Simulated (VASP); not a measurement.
Input of a VASP 6.6.1 run:

Contents of INCAR:

```
SYSTEM = PbF2
ALGO = Normal ; DIPOL = 0.5 0.5 0.500
EDIFF = 1E-6 ; ENCUT = 520
GGA = PE ; GGA_COMPAT = .FALSE.
IDIPOL = 3 ; ISIF = 2
ISMEAR = 0 ; IVDW = 12
LASPH = .TRUE. ; LCHARG = .FALSE.
LDIPOL = .TRUE. ; LREAL = .FALSE.
LWAVE = .FALSE. ; NBANDS = 21
NELM = 120 ; NELMDL = -8
PREC = Accurate ; SIGMA = 0.05
```

File KPOINTS:

```
k-points
0
G
  15 15 1
  0 0 0
```

Contents of POSCAR:

```
PbF2
1.0
    2.6091137600      0.0000000000      0.0000000000
   -1.3045568800      2.2595588000      0.0000000000
    0.0000000000      0.0000000000     22.4494930145
Pb F
1 2
Direct
    0.0000000000      0.0000000000      0.5000000000
    0.3333333300      0.6666666700      0.5545556421
    0.3333333300      0.6666666700      0.4454443579
```

Potentials or basis: VASP PAW PBE potentials, release 64 (Pb_d, F).

The run is started by

```bash
$ cat potpaw_PBE.64/Pb_d/POTCAR potpaw_PBE.64/F/POTCAR > POTCAR
$ mpirun -np 1 vasp_std > vasp.out
```

**Question.** What does it give for the band gap on the k mesh?

**Answer.** Zero (bands 14 and 15 overlap by 0.17 eV).

**Question.** Estimate the dispersion energy per atom.

**Answer.** -0.175 eV.

**Question.** What does it give for the largest force?

**Answer.** 17.006 eV/Å.

Forces on the atoms (eV/Å):
```
Pb    0.000   0.000   0.000
F     0.000   0.000  17.006
F     0.000   0.000 -17.006
```

Caveat: spin-orbit coupling is left out, which moves the levels of the heavy elements.

Run time: the PBE+D3(BJ) single point behind this (3 atoms in its input) took 2.1 min of wall time on one MPI rank of Intel Xeon (Emerald Rapids). The host was shared with other jobs.
